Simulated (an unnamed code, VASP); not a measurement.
## GaSb in VASP and in the unnamed code

```xyz
2
Lattice="-0.0310 3.1068 3.1068 3.1068 -0.0310 3.1068 3.1068 3.1068 -0.0310" Properties=species:S:1:pos:R:3 pbc="T T T"
Ga   -0.0042   -0.0042   -0.0042
Sb    1.5498    1.5498    1.5498
```

Change from the starting cell: strained cell.

Alike in both runs: functional PBE; k mesh 12 × 12 × 12; occupations gaussian, width 0.1 eV; no spin polarisation.

The unnamed code relaxed the structure, and its values are those at the end. VASP's run is a single point on that final structure, the one shown.

|  | VASP | unnamed code |
| --- | --- | --- |
| version | VASP 6.6.1 | unnamed code |
| potentials or method | VASP PAW PBE potentials, release 64 (Ga_d, Sb) | scalar-relativistic, plane waves, PAW |
| plane-wave cutoff (eV) | 500 | 420 |
| valence electrons in the cell | 18 | 28 |

|  | VASP | unnamed code | unnamed code less VASP |
| --- | --- | --- | --- |
| gap on the k mesh at the Fermi level (eV) | 0.10 | 0.10 | 0.000 |
| least direct gap on the mesh (eV) | 0.10 | 0.10 | 0.000 |
| pressure (GPa) | -0.6 | -0.6 | -0.06 |

With one functional, cell and mesh, what is left measures potentials, basis and numerics. VASP's potentials hold 18 valence electrons a cell and the unnamed code's 28, so a difference there can come from the potentials and not from the codes. The unnamed code's warnings: stress scf threshold loose.

Neither program's run includes spin-orbit coupling.

Cost of the runs:

|  | VASP | unnamed code |
| --- | --- | --- |
| wall time | not given | 8 s |
| run on | 1 core | 4 threads |
| processor | Intel Xeon 8259CL | Intel Xeon Platinum 8559C (Emerald Rapids) |
| launch command | `mpirun -np 1 vasp_std > vasp.out` | `dft run input.yaml --threads 4 --pin off --max-ram 8192MiB --backend cpu --events-out ev --progress --plain --runs-dir out` |

Each run was timed once on a shared host, so it is rough. The unnamed code's time covers its whole relaxation, of 3 steps. The unnamed code was a development build.
